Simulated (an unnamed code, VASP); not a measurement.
# Te: VASP beside the unnamed code

```
Te
1.0
     0.00000    3.04000    3.04000
     3.04000    0.00000    3.04000
     3.04000    3.04000    0.00000
Te
1
Cartesian
  0.0000 0.0000 0.0000
```

Alike in both runs: task single point; functional PBE; k mesh 8 × 8 × 8; occupations gaussian, width 0.1 eV; collinear spin.

|  | VASP | unnamed code |
| --- | --- | --- |
| version | VASP 6.6.1 | unnamed code |
| potentials or method | VASP PAW PBE potentials, release 64 (Te), cutoff 400 eV | scalar-relativistic, plane waves, PAW |
| valence electrons in the cell | 6 | 16 |

VASP gave:

```
gap on the k mesh at the Fermi level (eV)                     : none
net moment per atom (μB)                                      : 0.84
size of the moment on the site where the two differ most (μB) : 0.45
```

**Question.** What did the unnamed code give for the same quantities?

**Answer.** gap on the k mesh at the Fermi level (eV): none; net moment per atom (μB): 0.84; size of the moment on the site where the two differ most (μB): 0.78.

Site moments also hang on the region over which each program counts them. A gap of «none» marks a metal or a gap that the smearing closes. VASP's potentials hold 6 valence electrons a cell and the unnamed code's 16, so a difference there can come from the potentials and not from the codes.

Neither program's run includes spin-orbit coupling.

Time and hardware:

|  | VASP | unnamed code |
| --- | --- | --- |
| wall time | not given | 12 s |
| run on | 1 core | 1 thread |
| processor | Intel Xeon 6975P-C (Granite Rapids) | Arm Neoverse N1 |
| launch command | `mpirun -np 1 vasp_std > vasp.out` | `dft run input.yaml --threads 1 --pin off --max-ram 2560MiB --backend cpu --events-out ev --progress --plain --runs-dir out` |

Each run was timed once on a shared host, so it is rough. A run may also have computed things that aren't shown. The unnamed code was a development build.
